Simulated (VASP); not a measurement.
Wanted: the native input for a VASP 6.6.1 run.

| Item | Value |
| --- | --- |
| Task | single point |
| Functional | HSE06 |
| Potentials or basis | VASP PAW PBE potentials, release 64 (Sn_d, O, Se) |
| Cutoff | 520 eV |
| k mesh | 6 × 6 × 1 |
| Occupations | fermi-dirac, width 0.02 eV |
| Spin | no spin polarisation |
| Dipole correction | yes |
| Grid for exact exchange (PRECFOCK) | Normal |
| Further INCAR settings | ALGO = Normal; EDIFF = 1e-06; NBANDS = 20 |
| Share of exact exchange | 0.25 |
| Screening parameter | 0.2079 1/Å |

System: SnSeO, a slab with vacuum.

```xyz
3
Lattice="3.5169 -0.0440 0.0000 -1.7965 3.0677 0.0000 0.0000 0.0000 29.2993" Properties=species:S:1:pos:R:3 pbc="T T T"
Sn   -0.0137    0.0016    9.2529
O    -0.0140    2.0278   10.1445
Se    1.7480    0.9943    7.6026
```

This cell differs from its parent crystal: shear xy strain -2.5%.

One way to write it, as run:

POSCAR

```
SnSeO
1.0
    3.5168885077     -0.0439611063      0.0000000000
   -1.7965156887      3.0676953431      0.0000000000
    0.0000000000      0.0000000000     29.2993396888
Sn O Se
1 1 1
Direct
   -0.0036454296      0.0004655280      0.3158054580
    0.3361452813      0.6658403264      0.3462359366
    0.6675001483      0.3336941456      0.2594810795
```

INCAR.step1

```
PREC = Accurate
ENCUT = 520
EDIFF = 1E-5
ISMEAR = -1
SIGMA = 0.02
LREAL = False
LASPH = True
NELM = 60
ALGO = Normal
ISIF = 2
LWAVE = True
LDIPOL = True
IDIPOL = 3
DIPOL = 0.5 0.5 0.307
NBANDS = 20
GGA = PE
KPAR = 2
```

INCAR.step2

```
PREC = Accurate
ENCUT = 520
EDIFF = 1E-6
ISMEAR = -1
SIGMA = 0.02
LREAL = False
LASPH = True
NELM = 60
ALGO = Normal
ISIF = 2
LWAVE = False
LCHARG = True
LDIPOL = True
IDIPOL = 3
DIPOL = 0.5 0.5 0.307
GGA = PE
LHFCALC = True
HFSCREEN = 0.2079
PRECFOCK = Normal
LVHAR = True
LVACPOTAV = True
NBANDS = 20
ISTART = 1
KPAR = 2
```

KPOINTS

```
Automatic mesh
0
Gamma
  6 6 1
```

Potentials or basis: VASP PAW PBE potentials, release 64 (Sn_d, O, Se).

Run with:

```bash
$ cat potpaw_PBE.64/Sn_d/POTCAR potpaw_PBE.64/O/POTCAR potpaw_PBE.64/Se/POTCAR > POTCAR
$ cp INCAR.step1 INCAR
$ mpirun -np 2 vasp_std > vasp.out
$ cp INCAR.step2 INCAR
$ mpirun -np 2 vasp_std > vasp.out
```

It gave:

The largest force is 0.204 eV/Å. The band gap on the k mesh is 0.44 eV.

Caveat: the cell differs from its parent crystal (shear xy strain -2.5%); the PAW data sets were made with another functional, which shifts forces and pressure a little; spin-orbit coupling is left out, which moves the levels of the heavy elements.

It took 40 min on 2 MPI ranks on Intel(R) Xeon(R) 6975P-C (Granite Rapids) (shared host), peak memory 0.71 GiB a rank.
